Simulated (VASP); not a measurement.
A run of VASP 6.6.1 is set up as follows.

Contents of INCAR:

```
SYSTEM = SiW7
PREC = Accurate ; ENCUT = 500
EDIFF = 1E-6 ; ISMEAR = 0
SIGMA = 0.2 ; LREAL = .FALSE.
LASPH = .TRUE. ; NELM = 120
ALGO = Normal ; ISIF = 2
LWAVE = .FALSE. ; LCHARG = .FALSE.
GGA = PE ; NBANDS = 61
GGA_COMPAT = .FALSE.
```

File KPOINTS:

```
regular mesh
0
G
  3 3 3
  0 0 0
```

The input POSCAR:

```
SiW7
1.0
    5.2292553849      0.0000000000      0.0000000000
    0.0000000000      5.2292553849      0.0000000000
    0.0000000000      0.0000000000      5.2292553849
Si W
1 7
Direct
    0.5000000000      0.5000000000      0.5000000000
    0.0000000000      0.0000000000      0.0000000000
    0.0000000000      0.5000000000      0.5000000000
    0.5000000000      0.0000000000      0.5000000000
    0.5000000000      0.5000000000      0.0000000000
    0.5000000000      0.0000000000      0.0000000000
    0.0000000000      0.5000000000      0.0000000000
    0.0000000000      0.0000000000      0.5000000000
```

Potentials or basis: VASP PAW PBE potentials, release 64 (Si, W_sv).

Launch:

```sh
$ cat potpaw_PBE.64/Si/POTCAR potpaw_PBE.64/W_sv/POTCAR > POTCAR
$ mpirun -np 1 vasp_std > vasp.out
```

(1) What does it give for the band gap on the k mesh?

(2) Predict the pressure.

Answers

(1) zero (bands 51 and 52 overlap by 1.03 eV).

(2) 0.3 GPa.

Caveat: the k points lie up to 0.40 Å⁻¹ apart, too coarse for converged energies and pressures of a metal; spin-orbit coupling is left out, which moves the levels of the heavy elements.

The PBE single point behind this (8 atoms in its input) took 50 s on one MPI rank of Intel Xeon 8481C. The host was shared with other jobs, which can slow a run.
